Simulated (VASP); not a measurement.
# Cu (Fm-3m) in VASP: notebook, part 2 of 2

VASP 6.6.1. The steps go on from the part before.

### Step 3. Relaxation of cell and atoms, r2SCAN+D4

POSCAR reads:

```
Cu
1.0
    0.0000000000      1.8075000000      1.8075000000
    1.8075000000      0.0000000000      1.8075000000
    1.8075000000      1.8075000000      0.0000000000
Cu
1
Direct
    0.0000000000      0.0000000000      0.0000000000
```

INCAR.step1 reads:

```
PREC = Accurate ; ENCUT = 660
ISMEAR = 1 ; SIGMA = 0.1
LREAL = F ; LASPH = T
NELM = 120 ; GGA = PE
ALGO = Normal ; EDIFF = 1E-5
LWAVE = T ; LCHARG = F
GGA_COMPAT = F ; IBRION = 2
ISIF = 3 ; EDIFFG = -0.005
NELMIN = 4 ; NSW = 100
```

INCAR.step2 reads:

```
PREC = Accurate ; ENCUT = 660
EDIFF = 1E-7 ; ISMEAR = 1
SIGMA = 0.1 ; LREAL = F
LASPH = T ; NELM = 120
ALGO = Normal ; ISIF = 3
LWAVE = F ; LCHARG = F
METAGGA = R2SCAN ; LMIXTAU = T
IVDW = 13 ; VDW_S6 = 1.0
VDW_S8 = 0.6018749 ; VDW_A1 = 0.51559235
VDW_A2 = 5.77342911 ; IBRION = 2
NSW = 80 ; EDIFFG = -0.005
ISTART = 1 ; GGA_COMPAT = F
NELMIN = 4
```

KPOINTS reads:

```
regular mesh
0
Gamma
  14 14 14
```

Potentials or basis: VASP PAW PBE potentials, release 64 (Cu).

Command:

```sh
> cat potpaw_PBE.64/Cu/POTCAR > POTCAR
> cp INCAR.step1 INCAR
> mpirun -np 1 vasp_std > vasp.out
> cp INCAR.step2 INCAR
> mpirun -np 1 vasp_std > vasp.out
```

OUTCAR:

```text
PREC = Accurate
   ENCUT = 660
   EDIFF = 1E-7
   ISMEAR = 1
   LREAL = F
   LASPH = T
   NELM = 120
   ISIF = 3
   METAGGA = R2SCAN
   IVDW = 13
   IBRION = 2
   NSW = 80
   EDIFFG = -0.005
   ISTART = 1
   NELMIN = 4

 ion  position               nearest neighbor table
   1  0.000  0.000  0.000-

  LATTYP: Found a face centered cubic cell.
 ALAT       =     3.6150000000

  Lattice vectors:

 A1 = (   0.0000000000,   1.8075000000,   1.8075000000)
 A2 = (   1.8075000000,   0.0000000000,   1.8075000000)
 A3 = (   1.8075000000,   1.8075000000,   0.0000000000)

Analysis of symmetry for initial positions (statically):
=====================================================================
 Subroutine PRICEL returns:
 Original cell was already a primitive cell.

 Routine SETGRP: Setting up the symmetry group for a
 face centered cubic supercell.

 Subroutine GETGRP returns: Found 48 space group operations
 (whereof 48 operations were pure point group operations)
 out of a pool of 48 trial point group operations.

The static configuration has the point symmetry O_h .

Analysis of symmetry for dynamics (positions and initial velocities):
=====================================================================
 Subroutine PRICEL returns:
[... 148 lines left out ...]

 number of electron      10.9999997 magnetization

 Free energy of the ion-electron system (eV)
  ---------------------------------------------------
  ext. energy  EPLUGINS =         0.00000000
  ---------------------------------------------------
  free energy    TOTEN  =       -10.82327834 eV

  energy without entropy =      -10.82336738  energy(sigma->0) =      -10.82330802

------------------------ aborting loop because EDIFF is reached ----------------------------------------

  DFT-D4 for vdW energy calculation

  Edisp (eV):   -0.19351
[... 69 lines left out ...]
--------------------------------------- Ionic step        3  -------------------------------------------

 number of electron      11.0000001 magnetization

 Free energy of the ion-electron system (eV)
  ---------------------------------------------------
  ext. energy  EPLUGINS =         0.00000000
  ---------------------------------------------------
  free energy    TOTEN  =       -10.82657833 eV

  energy without entropy =      -10.82659836  energy(sigma->0) =      -10.82658501

 E-fermi :   7.8873     XC(G=0): -14.0257

 val. band max:        7.8063235609   @ k =   0.5000   0.2857   0.1429
 cond. band min:       7.9380832830   @ k =   0.5000   0.2143   0.0714
 fundamental gap:      0.1317597221
 Fermi energy:         7.8872960891

 k-point     1 :       0.0000    0.0000    0.0000
  band No.  band energies     occupation
      1      -2.0808      2.00000
      2       4.6545      2.00000
      3       4.6545      2.00000
      4       4.6545      2.00000
      5       5.5260      2.00000
      6       5.5260      2.00000
      7      31.6470      0.00000
      8      35.0155      0.00000
      9      35.0155      0.00000
[... 265 lines left out ...]
 k-point    24 :       0.2857    0.1429    0.0000
  band No.  band energies     occupation
      1       0.6068      2.00000
      2       4.0821      2.00000
      3       4.8023      2.00000
      4       5.0564      2.00000
      5       5.5682      2.00000
      6       5.8298      2.00000
      7      22.4155      0.00000
      8      28.0694      0.00000
      9      29.1876      0.00000

 [... further k-points ...]

------------------------ aborting loop because EDIFF is reached ----------------------------------------

  DFT-D4 for vdW energy calculation

  Edisp (eV):   -0.20032
[... 24 lines left out ...]
  FREE ENERGIE OF THE ION-ELECTRON SYSTEM (eV)
  ---------------------------------------------------
  free  energy   TOTEN  =       -11.0268953757 eV

  energy  without entropy=      -11.0269154053  energy(sigma->0) =      -11.02690205

 reached required accuracy - stopping structural energy minimisation
```

Run time: 4 min. Hardware: 1 thread of Intel Xeon 8259CL, shared host; peak memory 0.16 GiB.

Results:

```yaml
Free_energy: -11.0269 eV
Relaxed_volume: 11.33 Å³/atom
Relaxed_cell: a = 2.521 Å, b = 2.521 Å, c = 2.521 Å, α = 60.00°, β = 60.00°, γ = 60.00°
Space_group_after_relaxing_to_0.1_Å: Fm-3m (No. 225)
Energy_gained_by_relaxing: 10.1 meV/atom
Ionic_steps: 3
Pressure_after_relaxing: 0.0 GPa
Band_gap_on_the_k_mesh: zero (an odd number of electrons rules out a gap without spin polarisation)
Dispersion_energy_per_atom: -0.200 eV
```

The path:
```csv
step,energy change (eV),largest force (eV/Å),pressure (GPa),volume (Å³)
1,0.0000,0.0000,-6.47,11.81
2,-0.0053,0.0000,4.94,11.01
3,-0.0101,0.0000,-0.04,11.33
```

Final structure:
```
CELL_PARAMETERS angstrom
0.00000 1.78260 1.78260
1.78260 0.00000 1.78260
1.78260 1.78260 0.00000
ATOMIC_POSITIONS crystal
Cu 0.00000 0.00000 0.00000
```

Levels at points of the mesh, in eV from the Fermi level:
| k point | band 4 | band 5 | band 6 | band 7 | band 8 | band 9 |
| --- | --- | --- | --- | --- | --- | --- |
| (0.00, 0.00, 0.00) | -3.23 | -2.36 | -2.36 | 23.76 | 27.13 | 27.13 |
| (0.50, 0.00, 0.00) | -1.74 | -1.74 | -1.14 | 4.23 | 22.25 | 23.85 |
| (0.50, 0.50, 0.00) | -1.57 | -1.57 | 1.59 | 7.77 | 14.14 | 14.14 |

Caveat: the PAW data sets were made with another functional, which shifts forces and pressure a little.

### Step 4. Relaxation of cell and atoms, r2SCAN

POSCAR is that of step 3.

INCAR.step1 reads:

```
  PREC = Accurate
  ENCUT = 660
  ISMEAR = 1
  SIGMA = 0.1
  LREAL = F
  LASPH = T
  NELM = 120
  GGA = PE
  ALGO = Normal
  EDIFF = 1E-5
  LWAVE = T
  LCHARG = F
  GGA_COMPAT = F
  IBRION = 2
  ISIF = 3
  EDIFFG = -0.005
  NELMIN = 4
  NSW = 100
```

INCAR.step2 reads:

```
  PREC = Accurate
  ENCUT = 660
  EDIFF = 1E-7
  ISMEAR = 1
  SIGMA = 0.1
  LREAL = F
  LASPH = T
  NELM = 120
  ALGO = Normal
  ISIF = 3
  LWAVE = F
  LCHARG = F
  METAGGA = R2SCAN
  LMIXTAU = T
  IBRION = 2
  NSW = 80
  EDIFFG = -0.005
  ISTART = 1
  GGA_COMPAT = F
  NELMIN = 4
```

KPOINTS reads:

```
Automatic mesh
0
Gamma
  14 14 14
```

Command:

```sh
> cat potpaw_PBE.64/Cu/POTCAR > POTCAR
> cp INCAR.step1 INCAR
> mpirun -np 1 vasp_std > vasp.out
> cp INCAR.step2 INCAR
> mpirun -np 1 vasp_std > vasp.out
```

It took 3.6 min on 1 thread of Intel Xeon 8259CL, shared host; peak memory 0.16 GiB.

Results (log left out):

```yaml
Free_energy: -10.8277 eV
Relaxed_volume: 11.49 Å³/atom
Relaxed_cell: a = 2.533 Å, b = 2.533 Å, c = 2.533 Å, α = 60.00°, β = 60.00°, γ = 60.00°
Space_group_after_relaxing_to_0.1_Å: Fm-3m (No. 225)
Energy_gained_by_relaxing: 4.4 meV/atom
Ionic_steps: 3
Pressure_after_relaxing: 0.0 GPa
Band_gap_on_the_k_mesh: zero (an odd number of electrons rules out a gap without spin polarisation)
```

The path:
```tsv
step	energy change (eV)	largest force (eV/Å)	pressure (GPa)	volume (Å³)
1	0.0000	0.0000	-4.28	11.81
2	-0.0025	0.0000	2.95	11.28
3	-0.0044	0.0000	-0.02	11.49
```

Final structure:
```
Cu
1.0
     0.00000    1.79088    1.79088
     1.79088    0.00000    1.79088
     1.79088    1.79088    0.00000
Cu
1
Cartesian
  0.0000 0.0000 0.0000
```

Levels at points of the mesh, in eV from the Fermi level:
```tsv
k point	band 4	band 5	band 6	band 7	band 8	band 9
(0.00, 0.00, 0.00)	-3.18	-2.33	-2.33	23.65	26.91	26.91
(0.50, 0.00, 0.00)	-1.72	-1.72	-1.09	4.16	22.14	23.63
(0.50, 0.50, 0.00)	-1.56	-1.56	1.61	7.67	14.03	14.03
```

Caveat: the PAW data sets were made with another functional, which shifts forces and pressure a little.

### Step 5. The runs side by side

```csv
level,cutoff (eV),gap on the mesh (eV),pressure (GPa),relaxed volume (Å³/atom)
PBE+D4,600,none,0.0,11.45
r2SCAN+D4,660,none,0.0,11.33
r2SCAN,660,none,0.0,11.49
```

Alike in all rows: task relaxation of cell and atoms; potentials or basis VASP PAW PBE potentials, release 64 (Cu); no spin polarisation; cell relaxed; k mesh 14 × 14 × 14; smearing methfessel-paxton 0.1 eV.

Caveats: the PAW data sets were made with another functional, which shifts forces and pressure a little (at least some runs).

Total energies depend on the potentials used, so only differences within one code and one set of settings carry meaning.

The gap in the log of VASP goes by the Fermi energy; the results here count the filled bands.